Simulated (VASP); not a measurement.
The system is AgI.

```
I Ag
1.0
     4.52797    0.00000    0.00000
    -2.26398    3.92133    0.00000
     0.00000    0.00000    7.41837
I Ag
2 2
Direct
  0.33333 0.66667 0.50000
  0.66667 0.33333 0.00000
  0.33333 0.66667 0.13000
  0.66667 0.33333 0.63000
```

Base run:

| Property | Result |
| --- | --- |
| Program | VASP 6.6.1 |
| Functional | PBEsol |
| Potentials or basis | VASP PAW PBE potentials, release 64 (I, Ag) |
| Cutoff | 500 eV |
| k mesh | 7 × 7 × 4 |
| Occupations | fermi-dirac, width 0.05 eV |
| Spin | no spin polarisation |

Its results: band gap on the k mesh 1.24 eV; pressure 0.6 GPa; largest force 0.093 eV/Å.

Question: The run is repeated on the same cell with these changes: functional from PBEsol to PBE. What comes out?

Answer: Band gap on the k mesh 1.38 eV; pressure 3.3 GPa; largest force 0.095 eV/Å.

PBE binds less tightly than PBEsol, so the same cell stands under more pressure.

Caveats: spin-orbit coupling is left out, which moves the levels of the heavy elements; the PAW data sets were made with another functional, which shifts forces and pressure a little (at least some runs); the cell stands under pressure (at least some runs).

Wall time of the runs with 4 atoms in the input: PBEsol single point, 79 s; PBE single point, 90 s. They ran on one MPI rank of Intel Xeon 8259CL. Launch command: `mpirun -np 1 vasp_std > vasp.out`. This isn't a like-for-like benchmark. The hosts were shared with other jobs.
